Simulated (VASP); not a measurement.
Runs of VASP 6.6.1 on HfAl3N. The structure is that of space group P6/mmm (No. 191), or close to it. The cells are those of the table. The cell was generated, and may not be a known phase.

```tsv
task	cell	k mesh	cutoff (eV)	gap on the mesh (eV)	pressure (GPa)	relaxed volume (Å³/atom)
single point	a = 5.120, b = 5.120, c = 4.155 Å, angles 90.0, 90.0, 120.0°, 5 atoms	6 × 6 × 4	520	none	-0.3	-
relaxation of cell and atoms	relaxed from a = 5.120, b = 5.120, c = 4.155 Å, angles 90.0, 90.0, 120.0°, 5 atoms	12 × 12 × 10	600	none	0.0	18.85
single point	a = 4.582, b = 4.582, c = 4.201 Å, angles 90.0, 90.0, 120.0°, 5 atoms	6 × 6 × 4	520	none	22.8	-
single point	a = 5.132, b = 5.132, c = 4.145 Å, angles 90.0, 90.0, 120.0°, 5 atoms	12 × 12 × 10	520	none	-0.3	-
relaxation of cell and atoms	relaxed from a = 4.582, b = 4.582, c = 4.201 Å, angles 90.0, 90.0, 120.0°, 5 atoms	6 × 6 × 4	600	none	0.0	(a)
```

Alike in all rows: level PBE; potentials or basis VASP PAW PBE potentials, release 64 (Hf_pv, Al, N); no spin polarisation; smearing gaussian 0.1 eV.

Task: Estimate the missing entries.

Result: (a) 18.82.

Caveats: some runs use coarse meshes; spin-orbit coupling is left out, which moves the levels of the heavy elements; the volume moved by over 15 % at a fixed basis, so the end points are rough (at least some runs).

A k mesh can miss the band edges, and the runs leave out spin-orbit coupling on Hf.

A gap of «none» marks levels without a gap at the run's occupations.

Wall time of the runs with 5 atoms in the input: PBE single point (3 runs), 25 s to 3.1 min each; PBE cell relaxation (2 runs), 3.1 to 7.7 min each. They ran on one MPI rank of AMD EPYC 7R32 (Zen 2). Launch command: `mpirun -np 1 vasp_std > vasp.out`. The times give a sense of scale, and aren't a controlled comparison. The hosts were shared, so the times are rough.
